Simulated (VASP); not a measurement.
Write the native input for VASP 6.6.1 that does the following.

| Property | Result |
| --- | --- |
| Task | single point |
| Functional | PBE |
| Potentials or basis | VASP PAW PBE potentials, release 64 (Na_pv, B) |
| Cutoff | 520 eV |
| k mesh | 2 × 2 × 2 |
| Occupations | gaussian, width 0.05 eV |
| Spin | no spin polarisation |
| Dipole correction | no |
| Further INCAR settings | LREAL = Auto; ALGO = Normal; EDIFF = 1e-07; NBANDS = 72 |

The structure of Na16B (a cell with a defect) lies in POSCAR:

```
Na16B
1.0
    8.4600000000      0.0000000000      0.0000000000
    0.0000000000      8.4600000000      0.0000000000
    0.0000000000      0.0000000000      8.4600000000
Na B
16 1
Direct
   -0.0001993105      0.0436167620      0.0207507310
    0.4997634293      0.0376755147     -0.0261613633
   -0.0002097780      0.4556546735      0.0206790828
   -0.0002315853     -0.0456289853      0.4249945615
    0.2876267949      0.2496630551      0.2750604816
    0.4997715672      0.4619124586     -0.0259298464
    0.4997806411     -0.0268301651      0.5401799105
    0.7119342559      0.2496541645      0.2750241595
   -0.0002378201      0.5451274353      0.4248687570
    0.2950276577      0.7499641765      0.2286636596
    0.2230157219      0.2497751108      0.7094569742
    0.4997887941      0.5263219387      0.5400040713
    0.7045714979      0.7499732775      0.2286875105
    0.7765294345      0.2497670108      0.7094868157
    0.2052574864      0.7496968842      0.8242945056
    0.7943228951      0.7497048060      0.8243048758
   -0.0002270418      0.7500052821      0.1256936833
```

The input as run:

INCAR

```
SYSTEM = Na16B
  PREC = Accurate
  ENCUT = 520
  EDIFF = 1E-7
  ISMEAR = 0
  SIGMA = 0.05
  LREAL = Auto
  LASPH = .True.
  NELM = 60
  ALGO = Normal
  ISIF = 2
  LWAVE = .False.
  LCHARG = .True.
  GGA = PE
  LELF = .True.
  LVHAR = .True.
  NBANDS = 72
```

KPOINTS

```
Automatic mesh
0
Gamma
  2 2 2
  0 0 0
```

Potentials or basis: VASP PAW PBE potentials, release 64 (Na_pv, B).

The run is started by

```bash
$ cat potpaw_PBE.64/Na_pv/POTCAR potpaw_PBE.64/B/POTCAR > POTCAR
$ mpirun -np 1 vasp_std > vasp.out
```

It gave:

```yaml
Pressure: -0.2 GPa
Largest_force: 0.019 eV/Å
Band_gap_on_the_k_mesh: zero (an odd number of electrons rules out a gap without spin polarisation)
```

Caveat: the k points lie up to 0.37 Å⁻¹ apart, too coarse for converged energies and pressures of a metal.

Run time: 9.4 min on 1 thread of Intel(R) Xeon(R) Platinum 8488C (Sapphire Rapids), on a shared host, peak memory 0.64 GiB.
